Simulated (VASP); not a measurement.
A run of VASP 6.6.1 is set up as follows.

POSCAR

```
FeO
1.0
    0.0000000000      2.0115552952      2.0115552952
    2.0115552952      0.0000000000      2.0115552952
    2.0115552952      2.0115552952      0.0000000000
Fe O
1 1
Direct
    0.0000000000      0.0000000000      0.0000000000
    0.5000000000      0.5000000000      0.5000000000
```

The input INCAR.step1:

```
SYSTEM = FeO
PREC = Accurate
ENCUT = 520
ISMEAR = -1
SIGMA = 0.1
LREAL = .FALSE.
LASPH = .TRUE.
NELM = 60
NBANDS = 14
GGA = PE
ALGO = Normal
EDIFF = 1E-4
LWAVE = .TRUE.
LCHARG = .FALSE.
```

File INCAR.step2:

```
SYSTEM = FeO
PREC = Accurate
ENCUT = 520
EDIFF = 1E-7
ISMEAR = -1
SIGMA = 0.1
LREAL = .FALSE.
LASPH = .TRUE.
NELM = 60
ALGO = Normal
ISIF = 2
LWAVE = .FALSE.
LCHARG = .TRUE.
METAGGA = R2SCAN
LMIXTAU = .TRUE.
LELF = .TRUE.
LVHAR = .TRUE.
NBANDS = 14
ISTART = 1
```

KPOINTS

```
Automatic mesh
0
G
  14 14 14
  0 0 0
```

Potentials or basis: VASP PAW PBE potentials, release 64 (Fe, O).

Run with:

```sh
$ cat potpaw_PBE.64/Fe/POTCAR potpaw_PBE.64/O/POTCAR > POTCAR
$ cp INCAR.step1 INCAR
$ mpirun -np 1 vasp_std > vasp.out
$ cp INCAR.step2 INCAR
$ mpirun -np 1 vasp_std > vasp.out
```

(1) Estimate the band gap on the k mesh.

(2) What does it give for the pressure?

Answers

(1) zero (bands 7 and 8 overlap by 0.11 eV).

(2) 14.2 GPa.

Caveat: the cell stands under pressure; the PAW data sets were made with another functional, which shifts forces and pressure a little; the run has no spin polarisation; semilocal functionals often make such compounds metallic where correlation or magnetic order opens a gap, which also shifts bond lengths.

Timing: the r2SCAN single point behind this (2 atoms in its input) needed 38 s of wall time on one MPI rank of Intel Xeon 6975P-C (Granite Rapids). The host was shared with other jobs, which can slow a run.
